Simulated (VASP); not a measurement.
Here is a VASP 6.6.1 calculation.

Contents of INCAR:

```
PREC = Accurate ; ENCUT = 520
EDIFF = 1E-8 ; ISMEAR = -1
SIGMA = 0.05 ; LREAL = False
LASPH = True ; NELM = 80
ALGO = Normal ; ISIF = 2
LWAVE = False ; LCHARG = False
GGA = PE ; NBANDS = 21
IBRION = 8 ; NSW = 1
```

KPOINTS

```
Automatic mesh
0
Gamma
  8 8 8
```

File POSCAR:

```
Ge
1.0
    4.0904100000      0.0000000000      0.0000000000
   -2.0452000000      3.5424000000      0.0000000000
    0.0000000000      0.0000000000      3.3265800000
Ge
2
Direct
    0.6666700000      0.3333300000      0.1408600000
    0.3333300000      0.6666700000      0.8591400000
```

Potentials or basis: VASP PAW PBE potentials, release 64 (Ge_d).

The run is started by

```bash
$ cat potpaw_PBE.64/Ge_d/POTCAR > POTCAR
$ mpirun -np 1 vasp_std > vasp.out
```

(1) Estimate the highest phonon frequency at Γ.

## Answers

(1) 227 cm⁻¹.

Caveat: the cell stands under pressure or tension, which shifts response properties.

Run time: the PBE phonon run behind this needed 22 min on one MPI rank of Intel Xeon 8259CL. The host was shared with other jobs.
